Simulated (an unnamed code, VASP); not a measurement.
## BP in VASP and in the unnamed code

```
CELL_PARAMETERS angstrom
0.01702 2.26900 2.26900
2.28602 0.00000 2.28602
2.26900 2.26900 0.01702
ATOMIC_POSITIONS crystal
B 0.00000 0.00000 0.00000
P 0.75000 0.75000 0.75000
```

Change from the starting cell: strain +0.0150 x Voigt [0, 0, 0, 0, 1, 0], atoms carried along.

Alike in both runs: task single point; functional LDA; k mesh 10 × 10 × 10; occupations gaussian, width 0.05 eV; no spin polarisation.

```csv
,VASP,unnamed code
version,VASP 6.6.1,unnamed code
potentials or method,"VASP PAW LDA potentials, release 64 (B, P), cutoff 520 eV","scalar-relativistic, plane waves, PAW"
valence electrons in the cell,8,8
```

```tsv
	VASP	unnamed code	unnamed code less VASP
gap on the k mesh at the Fermi level (eV)	1.15	1.15	0.000
least direct gap on the mesh (eV)	3.21	3.20	-0.001
pressure (GPa)	-5.3	-5.2	+0.10
traceless stress, the component that is largest in VASP (GPa)	-3.00	-3.00	0.000
rms of the force components (eV/Å)	0.058	0.059	+0.0007
```

LDA's correlation is that of Perdew and Zunger in VASP and of Perdew and Wang (1992) in the unnamed code. Atom by atom the forces differ by 0.001 eV/Å (rms over components).

Run times:

|  | VASP | unnamed code |
| --- | --- | --- |
| wall time | not given | 1.7 s |
| run on | 1 core | 1 thread |
| processor | Intel Xeon 6975P-C (Granite Rapids) | Intel Xeon 6975P-C (Granite Rapids) |
| launch command | `mpirun -np 1 vasp_std > vasp.out` | `dft run input.yaml --threads 1 --pin off --max-ram 2560MiB --backend cpu --events-out ev --progress --plain --runs-dir out` |

Each time is that of a single run on a host shared with other jobs, which can slow it. A run may also have computed things that aren't shown. The unnamed code was a development build.
